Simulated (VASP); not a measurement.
# Ca2C in VASP: settings compared

Ca2C is run at these levels: PBE, r2SCAN; tasks: single point.

All numbers are computed with VASP 6.6.1; they aren't measurements. Logs are shortened: lines on timing, memory, paths and dates and some standing lists are left out, and cuts for length are marked.

**1. The cell of the first run**

It takes space group Fm-3m (No. 225, cubic). The conventional cell has a = 6.257 Å, b = 6.257 Å, c = 6.257 Å, α = 90.00°, β = 90.00°, γ = 90.00°. C (site symmetry m-3m) has 8 Ca at 2.71 Å within 3.6 Å. Ca (site symmetry -43m) has 4 C at 2.71 Å and 6 Ca at 3.13 Å within 3.6 Å.

**2. Single point, PBE**

Input file INCAR:

```
PREC = Accurate
ENCUT = 520
EDIFF = 1E-6
ISMEAR = -1
SIGMA = 0.02
LREAL = False
LASPH = True
NELM = 60
ALGO = Normal
ISIF = 2
LWAVE = False
LCHARG = True
GGA = PE
LELF = True
LVHAR = True
NBANDS = 19
```

Input file KPOINTS:

```
Automatic mesh
0
Gamma
  8 8 8
```

Input file POSCAR:

```
Ca2C
1.0
    0.0000000000      3.1285803966      3.1285803966
    3.1285803966      0.0000000000      3.1285803966
    3.1285803966      3.1285803966      0.0000000000
C Ca
1 2
Direct
    0.0000000000      0.0000000000      0.0000000000
    0.2500000000      0.2500000000      0.2500000000
    0.7500000000      0.7500000000      0.7500000000
```

Potentials or basis: VASP PAW PBE potentials, release 64 (C, Ca_sv).

Launch:

```
cat potpaw_PBE.64/C/POTCAR potpaw_PBE.64/Ca_sv/POTCAR > POTCAR
mpirun -np 1 vasp_std > vasp.out
```

OUTCAR:

```text
PREC = Accurate
   ENCUT = 520
   EDIFF = 1E-6
   ISMEAR = -1
   LREAL = False
   LASPH = True
   NELM = 60
   ISIF = 2
   GGA = PE

 ion  position               nearest neighbor table
   1  0.000  0.000  0.000-
   2  0.250  0.250  0.250-   3 3.13   3 3.13   3 3.13   3 3.13   3 3.13   3 3.13
   3  0.750  0.750  0.750-   2 3.13   2 3.13   2 3.13   2 3.13   2 3.13   2 3.13

  LATTYP: Found a face centered cubic cell.
 ALAT       =     6.2571607932

  Lattice vectors:

 A1 = (   0.0000000000,   3.1285803966,   3.1285803966)
 A2 = (   3.1285803966,   0.0000000000,   3.1285803966)
 A3 = (   3.1285803966,   3.1285803966,   0.0000000000)

Analysis of symmetry for initial positions (statically):
=====================================================================
 Subroutine PRICEL returns:
 Original cell was already a primitive cell.

 Routine SETGRP: Setting up the symmetry group for a
 face centered cubic supercell.

 Subroutine GETGRP returns: Found 48 space group operations
 (whereof 48 operations were pure point group operations)
 out of a pool of 48 trial point group operations.

The static configuration has the point symmetry O_h .

Analysis of symmetry for dynamics (positions and initial velocities):
=====================================================================
 Subroutine PRICEL returns:
 Original cell was already a primitive cell.

 Routine SETGRP: Setting up the symmetry group for a
 face centered cubic supercell.

 Subroutine GETGRP returns: Found 48 space group operations
 (whereof 48 operations were pure point group operations)
 out of a pool of 48 trial point group operations.

The dynamic configuration has the point symmetry O_h .

 Subroutine INISYM returns: Found 48 space group operations
 (whereof 48 operations are pure point group operations),
 and found     1 'primitive' translations

----------------------------------------------------------------------------------------

                                     Primitive cell

  volume of cell :      61.2452

  direct lattice vectors                    reciprocal lattice vectors
     0.000000000  3.128580397  3.128580397    -0.159816893  0.159816893  0.159816893
     3.128580397  0.000000000  3.128580397     0.159816893 -0.159816893  0.159816893
     3.128580397  3.128580397  0.000000000     0.159816893  0.159816893 -0.159816893

  length of vectors
     4.424480828  4.424480828  4.424480828     0.276810979  0.276810979  0.276810979

  position of ions in fractional coordinates (direct lattice)
     0.000000000  0.000000000  0.000000000
     0.250000000  0.250000000  0.250000000
     0.750000000  0.750000000  0.750000000

  ion indices of the primitive-cell ions
   primitive index   ion index
                 1           1
                 2           2
                 3           3

----------------------------------------------------------------------------------------

 KPOINTS: Automatic mesh

Automatic generation of k-mesh.
 Grid dimensions read from file:
 generate k-points for:    8    8    8

 Generating k-lattice:

  Cartesian coordinates                     Fractional coordinates (reciprocal lattice)
    -0.019977112  0.019977112  0.019977112     0.125000000  0.000000000  0.000000000
     0.019977112 -0.019977112  0.019977112     0.000000000  0.125000000  0.000000000
     0.019977112  0.019977112 -0.019977112     0.000000000  0.000000000  0.125000000

  Length of vectors
     0.034601372  0.034601372  0.034601372

  Shift w.r.t. Gamma in fractional coordinates (k-lattice)
     0.000000000  0.000000000  0.000000000

 Subroutine IBZKPT returns following result:
 ===========================================

 Found     29 irreducible k-points:

 Following reciprocal coordinates:
            Coordinates               Weight
  0.000000  0.000000  0.000000      1.000000
  0.125000  0.000000  0.000000      8.000000
  0.250000  0.000000  0.000000      8.000000
  0.375000  0.000000  0.000000      8.000000
  0.500000  0.000000  0.000000      4.000000
  0.125000  0.125000  0.000000      6.000000
[... 16 lines left out ...]
  0.500000  0.250000  0.125000     48.000000
 -0.375000  0.250000  0.125000     24.000000
 [... further k-points ...]
   k-points           NKPTS =     29   k-points in BZ     NKDIM =     29   number of bands    NBANDS=     19
   number of dos      NEDOS =    301   number of ions     NIONS =      3
   total plane-waves  NPLWV =  46656
   dimension x,y,z NGX =    36 NGY =   36 NGZ =   36
   dimension x,y,z NGXF=    72 NGYF=   72 NGZF=   72
   ions per type =               1   2
   NGX,Y,Z   is equivalent  to a cutoff of  13.53, 13.53, 13.53 a.u.
   NGXF,Y,Z  is equivalent  to a cutoff of  27.05, 27.05, 27.05 a.u.
 SYSTEM =  unknown system
   PREC   = accura    normal or accurate (medium, high low for compatibility)
   ISTART =      0    job   : 0-new  1-cont  2-samecut
   ICHARG =      2    charge: 1-file 2-atom 10-const
   ISPIN  =      1    spin polarized calculation?
   LNONCOLLINEAR =      F non collinear calculations
   LSORBIT =      F    spin-orbit coupling
   LASPH  =      T    aspherical Exc in radial PAW
   ENCUT  =  520.0 eV  38.22 Ry    6.18 a.u.   8.23  8.23  8.23*2*pi/ulx,y,z
   NELM   =     60;   NELMIN=  2; NELMDL= -5     # of ELM steps
   EDIFF  = 0.1E-05   stopping-criterion for ELM
   LREAL  =      F    real-space projection
[... 7 lines left out ...]
   TEBEG  =    0.0;   TEEND  =   0.0 temperature during run
   PSTRESS=    0.0 pullay stress
   NELECT =      24.0000    total number of electrons
   NUPDOWN=      -1.0000    fix difference up-down
   EMIN   =  10.00;   EMAX   =-10.00  energy-range for DOS
   EFERMI =   0.00;   METHOD = LEGACY
   ISMEAR =    -1;   SIGMA  =   0.02  broadening in eV -4-tet -1-fermi 0-gaus
   EFERMI_NEDOS =   21; number of points for ismear=-14 and -15
   IALGO  =     38    algorithm
   IMIX   =      4    mixing-type and parameters
     AMIX     =   0.40;   BMIX     =  1.00
     AMIX_MAG =   1.60;   BMIX_MAG =  1.00
  volume/ion in A,a.u.               =      20.42       137.77
  Fermi-wavevector in a.u.,A,eV,Ry     =   1.197994  2.263880 19.526936  1.435189
  Thomas-Fermi vector in A             =   2.333894
   LORBIT       =      0    0 simple, 1 ext, 2 COOP (PROOUT), +10 PAW based schemes
   GGA     = PE    functional components
   LHFCALC =     F    Hartree Fock is set to
   AEXX    =    0.0000 exact exchange contribution
   IVDW    =     0    specifies the selected vdW correction
   LEPSILON=     F    determine dielectric tensor
   LRPA    =     F    only Hartree local field effects (RPA)
 non-spin polarized calculation
  energy-cutoff  :      520.00
  volume of cell :       61.25
 maximum number of plane-waves:      1676
 NGX is ok and might be reduce to    36

 number of electron      24.0000003 magnetization

 Free energy of the ion-electron system (eV)
  ---------------------------------------------------
  ext. energy  EPLUGINS =         0.00000000
  ---------------------------------------------------
  free energy    TOTEN  =       -12.06185647 eV

  energy without entropy =      -12.06182896  energy(sigma->0) =      -12.06184272

 E-fermi :   3.3655     XC(G=0):  -9.4876

 val. band max:        3.2547847196   @ k =   0.5000   0.5000   0.0000
 cond. band min:       3.4590318638   @ k =   0.5000   0.5000   0.0000
 fundamental gap:      0.2042471442
 Fermi energy:         3.3654818210

 k-point     1 :       0.0000    0.0000    0.0000
  band No.  band energies     occupation
      1     -37.0468      2.00000
      2     -36.8335      2.00000
      3     -18.2138      2.00000
      4     -18.2138      2.00000
      5     -18.2138      2.00000
      6     -17.7777      2.00000
[... 11 lines left out ...]
     18       9.0545      0.00000
     19       9.8398      0.00000

 k-point     2 :       0.1250    0.0000    0.0000
  band No.  band energies     occupation
      1     -37.0384      2.00000
      2     -36.8413      2.00000
      3     -18.2046      2.00000
      4     -18.1993      2.00000
      5     -18.1993      2.00000
      6     -17.8047      2.00000
[... 11 lines left out ...]
     18       8.8554      0.00000
     19       9.9566      0.00000

 k-point     3 :       0.2500    0.0000    0.0000
  band No.  band energies     occupation
      1     -37.0145      2.00000
      2     -36.8637      2.00000
      3     -18.1763      2.00000
      4     -18.1572      2.00000
      5     -18.1572      2.00000
      6     -17.8755      2.00000
[... 11 lines left out ...]
     18       8.4128      0.00000
     19       9.2314      0.00000

 k-point     4 :       0.3750    0.0000    0.0000
  band No.  band energies     occupation
      1     -36.9791      2.00000
      2     -36.8975      2.00000
      3     -18.1273      2.00000
      4     -18.0917      2.00000
      5     -18.0917      2.00000
      6     -17.9664      2.00000
[... 11 lines left out ...]
     18       7.9670      0.00000
     19       8.2860      0.00000

 k-point     5 :       0.5000    0.0000    0.0000
  band No.  band energies     occupation
      1     -36.9380      2.00000
      2     -36.9380      2.00000
      3     -18.0661      2.00000
      4     -18.0448      2.00000
      5     -18.0140      2.00000
      6     -18.0140      2.00000
[... 11 lines left out ...]
     18       7.7317      0.00000
     19       7.8620      0.00000

 k-point     6 :       0.1250    0.1250    0.0000
  band No.  band energies     occupation
      1     -37.0360      2.00000
      2     -36.8435      2.00000
      3     -18.2283      2.00000
      4     -18.2283      2.00000
      5     -18.1358      2.00000
      6     -17.8784      2.00000
[... 11 lines left out ...]
     18       8.7434      0.00000
     19       9.4588      0.00000

 k-point     7 :       0.2500    0.1250    0.0000
  band No.  band energies     occupation
      1     -37.0183      2.00000
      2     -36.8598      2.00000
      3     -18.2298      2.00000
      4     -18.2256      2.00000
      5     -18.0547      2.00000
      6     -17.9820      2.00000
[... 11 lines left out ...]
     18       8.4437      0.00000
     19       8.9260      0.00000

 k-point     8 :       0.3750    0.1250    0.0000
  band No.  band energies     occupation
      1     -36.9885      2.00000
      2     -36.8880      2.00000
      3     -18.2056      2.00000
      4     -18.1901      2.00000
      5     -18.0882      2.00000
      6     -17.9662      2.00000
[... 256 lines left out ...]
 k-point    20 :      -0.3750    0.3750    0.0000
  band No.  band energies     occupation
      1     -36.9515      2.00000
      2     -36.9221      2.00000
      3     -18.3981      2.00000
      4     -18.2523      2.00000
      5     -18.2361      2.00000
      6     -17.8047      2.00000
[... 11 lines left out ...]
     18       8.1243      0.00000
     19       8.5457      0.00000

 k-point    21 :       0.5000    0.5000    0.0000
  band No.  band energies     occupation
      1     -36.9720      2.00000
      2     -36.9010      2.00000
      3     -18.4316      2.00000
      4     -18.3115      2.00000
      5     -18.3115      2.00000
      6     -17.7163      2.00000
[... 11 lines left out ...]
     18       8.3488      0.00000
     19       8.3488      0.00000

 k-point    22 :       0.3750    0.2500    0.1250
  band No.  band energies     occupation
      1     -36.9990      2.00000
      2     -36.8777      2.00000
      3     -18.2794      2.00000
      4     -18.1824      2.00000
      5     -18.1011      2.00000
      6     -17.9548      2.00000
[... 11 lines left out ...]
     18       8.0132      0.00000
     19       9.0934      0.00000

 k-point    23 :       0.5000    0.2500    0.1250
  band No.  band energies     occupation
      1     -36.9705      2.00000
      2     -36.9048      2.00000
      3     -18.2962      2.00000
      4     -18.2025      2.00000
      5     -18.1117      2.00000
      6     -17.9281      2.00000
[... 11 lines left out ...]
     18       8.3821      0.00000
     19       8.7755      0.00000

 k-point    24 :      -0.3750    0.2500    0.1250
  band No.  band energies     occupation
      1     -36.9374      2.00000
      2     -36.9373      2.00000
      3     -18.2796      2.00000
      4     -18.2613      2.00000
      5     -18.0233      2.00000
      6     -18.0227      2.00000
[... 11 lines left out ...]
     18       8.1965      0.00000
     19       8.6248      0.00000

 [... further k-points ...]
[... 5 lines left out ...]
  --------------------------------------------------------------------------------------
  -------------------------------------------------------------------------------------
  Total        0.3558865      0.3558865      0.3558865      0.0000000      0.0000000     -0.0000000
  in kB        9.3100087      9.3100087      9.3100087      0.0000000      0.0000000     -0.0000000
  external PRESSURE =       9.3100087 kB  Pullay stress =       0.0000000 kB

 VOLUME and BASIS-vectors are now :
 -----------------------------------------------------------------------------
  energy-cutoff  :      520.00
  volume of cell :       61.25
      direct lattice vectors                 reciprocal lattice vectors
     0.000000000  3.128580397  3.128580397    -0.159816893  0.159816893  0.159816893
     3.128580397  0.000000000  3.128580397     0.159816893 -0.159816893  0.159816893
     3.128580397  3.128580397  0.000000000     0.159816893  0.159816893 -0.159816893

 POSITION                                       TOTAL-FORCE (eV/Angst)
 -----------------------------------------------------------------------------------
      0.00000      0.00000      0.00000         0.000000     -0.000000      0.000000
      1.56429      1.56429      1.56429         0.000000      0.000000      0.000000
      4.69287      4.69287      4.69287        -0.000000     -0.000000     -0.000000
 -----------------------------------------------------------------------------------
    total drift:                                0.000000      0.000000      0.000000

  FREE ENERGIE OF THE ION-ELECTRON SYSTEM (eV)
  ---------------------------------------------------
  free  energy   TOTEN  =       -12.0618564744 eV

  energy  without entropy=      -12.0618289601  energy(sigma->0) =      -12.06184272
```

Run time: 1.8 min. Hardware: 1 thread of AMD EPYC 7R43 (Zen 3), shared host; peak memory 0.17 GiB.

Results:

```
Free energy            : -12.0619 eV
Pressure               : 0.9 GPa
Band gap on the k mesh : 0.20 eV
```

Caveat: the structure was generated, so it needn't be the stable form of Ca2C; semilocal functionals underestimate gaps, and a narrow one can read as zero.

(Continued in part 2 of 2.)
